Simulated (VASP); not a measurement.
Set up this calculation in VASP 6.6.1, as the native input.

| Quantity | Value |
| --- | --- |
| Task | single point |
| Functional | r2SCAN |
| Potentials or basis | VASP PAW PBE potentials, release 64 (C, Si) |
| Cutoff | 520 eV |
| k mesh | 2 × 2 × 2 |
| Occupations | fermi-dirac, width 0.086 eV |
| Spin | no spin polarisation |
| Dipole correction | no |
| Further INCAR settings | LREAL = Auto; ALGO = Normal; EDIFF = 1e-06; NBANDS = 86 |

Crystal: SiC3.

```
CELL_PARAMETERS angstrom
5.64828 0.00000 0.00000
0.00000 5.64828 0.00000
0.00000 0.00000 8.26123
ATOMIC_POSITIONS crystal
C 0.25905 0.00446 0.38706
C 0.25724 0.25244 0.99122
C 0.00666 0.24541 0.10957
C 0.24439 0.99330 0.89145
C 0.24948 0.25126 0.49538
C 0.01073 0.25838 0.60014
C 0.24459 0.50786 0.38384
C 0.25366 0.76022 0.99854
C 0.98455 0.75944 0.11598
C 0.24378 0.49932 0.89313
C 0.24044 0.75506 0.48928
C 0.97613 0.76429 0.59842
C 0.74697 0.01463 0.39040
C 0.76951 0.26120 0.99611
C 0.50521 0.26490 0.09335
C 0.74847 0.00138 0.89492
C 0.75313 0.25282 0.49380
C 0.49039 0.25046 0.60030
C 0.76275 0.48839 0.38461
C 0.74474 0.77431 0.00078
C 0.49323 0.77075 0.10847
C 0.75198 0.51642 0.89181
C 0.74994 0.75496 0.49168
C 0.49790 0.74865 0.59463
Si 0.99171 0.01432 0.24881
Si 0.00206 0.98558 0.75012
Si 0.01204 0.49613 0.23731
Si 0.99286 0.51145 0.74364
Si 0.51271 0.03525 0.24740
Si 0.48905 0.98488 0.75078
Si 0.48342 0.53849 0.24301
Si 0.49494 0.50129 0.74120
```

These files were run (other wordings do the same):

POSCAR

```
SiC3
1.0
    5.6482810000      0.0000000000      0.0000000000
    0.0000000000      5.6482810000      0.0000000000
    0.0000000000      0.0000000000      8.2612330000
C Si
24 8
Direct
    0.2590480183      0.0044648983      0.3870646186
    0.2572373789      0.2524412295     -0.0087818610
    0.0066572467      0.2454095326      0.1095705689
    0.2443860353     -0.0067011539      0.8914531281
    0.2494776729      0.2512624637      0.4953839215
    0.0107257412      0.2583830372      0.6001435863
    0.2445942403      0.5078607102      0.3838390710
    0.2536612467      0.7602174892     -0.0014597095
   -0.0154454072      0.7594386682      0.1159779660
    0.2437833741      0.4993205898      0.8931253967
    0.2404368692      0.7550594597      0.4892776901
   -0.0238660222      0.7642944818      0.5984202358
    0.7469662009      0.0146288756      0.3903966878
    0.7695141230      0.2612014169     -0.0038927603
    0.5052059202      0.2648984709      0.0933524088
    0.7484684278      0.0013797118      0.8949190756
    0.7531348033      0.2528208140      0.4938023174
    0.4903879605      0.2504618662      0.6003017951
    0.7627471084      0.4883873518      0.3846090529
    0.7447366730      0.7743118659      0.0007750659
    0.4932268773      0.7707452940      0.1084657702
    0.7519804698      0.5164215449      0.8918104598
    0.7499370162      0.7549555343      0.4916807213
    0.4979026362      0.7486490137      0.5946314551
   -0.0082915492      0.0143183386      0.2488115273
    0.0020618663     -0.0144227952      0.7501228933
    0.0120436643      0.4961300615      0.2373142121
   -0.0071437664      0.5114481733      0.7436410521
    0.5127094420      0.0352491315      0.2474048365
    0.4890546345     -0.0151244246      0.7507822380
    0.4834169901      0.5384854259      0.2430067037
    0.4949403190      0.5012854353      0.7412040067
```

INCAR.step1

```
PREC = Accurate
ENCUT = 520
ISMEAR = -1
SIGMA = 0.086
LREAL = Auto
LASPH = T
NELM = 100
NBANDS = 86
GGA = PE
ALGO = Normal
EDIFF = 1E-4
LWAVE = T
LCHARG = F
```

INCAR.step2

```
PREC = Accurate
ENCUT = 520
EDIFF = 1E-6
ISMEAR = -1
SIGMA = 0.086
LREAL = Auto
LASPH = T
NELM = 100
ALGO = Normal
ISIF = 2
LWAVE = F
LCHARG = F
METAGGA = R2SCAN
LMIXTAU = T
NBANDS = 86
ISTART = 1
```

KPOINTS

```
Automatic mesh
0
Gamma
  2 2 2
```

Potentials or basis: VASP PAW PBE potentials, release 64 (C, Si).

Command:

```sh
$ cat potpaw_PBE.64/C/POTCAR potpaw_PBE.64/Si/POTCAR > POTCAR
$ cp INCAR.step1 INCAR
$ mpirun -np 1 vasp_std > vasp.out
$ cp INCAR.step2 INCAR
$ mpirun -np 1 vasp_std > vasp.out
```

Results of the run:

```json
{"Pressure": "-6.0 GPa", "Largest force": "5.949 eV/Å", "Band gap on the k mesh": "1.58 eV"}
```

Caveat: the k points lie up to 0.56 Å⁻¹ apart; the atoms stand as in a frame of molecular dynamics; the PAW data sets were made with another functional, which shifts forces and pressure a little.

Run time: 28 min on 1 thread of Intel Xeon 8259CL (shared host), peak memory 0.4 GiB.
